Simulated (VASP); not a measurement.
Wanted: the native input for a VASP 6.6.1 run.

| Quantity | Value |
| --- | --- |
| Task | relaxation of the atoms |
| Functional | PBE |
| Potentials or basis | VASP PAW PBE potentials, release 64 (Hf_pv, O) |
| Cutoff | 520 eV |
| k mesh | 6 × 5 × 5 |
| Occupations | fermi-dirac, width 0.01 eV |
| Spin | no spin polarisation |
| Dipole correction | no |
| Further INCAR settings | ALGO = Normal; EDIFF = 1e-07; IBRION = 2; EDIFFG = -0.02; NSW = 80 |

The structure of HfO2 lies in POSCAR:

```
HfO2
1.0
    5.0941750112      0.0000000000      0.0000000000
    0.0000000000      5.1506447000      0.0000000000
   -0.8761689838      0.0000000000      5.2029534954
Hf O
4 8
Direct
    0.2761357800      0.4580646800      0.7079073300
    0.7238642200      0.9580646800      0.7920926700
    0.7238642200      0.5419353200      0.2920926700
    0.2761357800      0.0419353200      0.2079073300
    0.4479978200      0.7425259500      0.9785779900
    0.5520021800      0.2425259500      0.5214220100
    0.5520021800      0.2574740500      0.0214220100
    0.4479978200      0.7574740500      0.4785779900
    0.0683607800      0.3307588800      0.3462527800
    0.9316392200      0.8307588800      0.1537472200
    0.9316392200      0.6692411200      0.6537472200
    0.0683607800      0.1692411200      0.8462527800
```

One way to write it, as run:

INCAR

```
SYSTEM = HfO2
  PREC = Accurate
  ENCUT = 520
  EDIFF = 1E-7
  ISMEAR = -1
  SIGMA = 0.01
  LREAL = .False.
  LASPH = .True.
  NELM = 80
  ALGO = Normal
  ISIF = 2
  LWAVE = .False.
  LCHARG = .False.
  GGA = PE
  IBRION = 2
  NSW = 80
  EDIFFG = -0.02
  KPAR = 4
```

KPOINTS

```
Automatic mesh
0
Gamma
  6 5 5
  0 0 0
```

Potentials or basis: VASP PAW PBE potentials, release 64 (Hf_pv, O).

Command:

```bash
$ cat potpaw_PBE.64/Hf_pv/POTCAR potpaw_PBE.64/O/POTCAR > POTCAR
$ mpirun -np 4 vasp_std > vasp.out
```

It gave:

The energy gained by relaxing is 0.4 meV/atom. The ionic steps are 15 and the pressure after relaxing is 5.4 GPa. The largest force after relaxing is 0.014 eV/Å and the band gap on the k mesh is 4.04 eV (least direct gap 4.12 eV).

Caveat: spin-orbit coupling is left out, which moves the levels of the heavy elements.

Wall time 10 min on 4 MPI ranks on AMD EPYC 7R13 Processor (Zen 3), on a shared host, peak memory 0.4 GiB a rank.
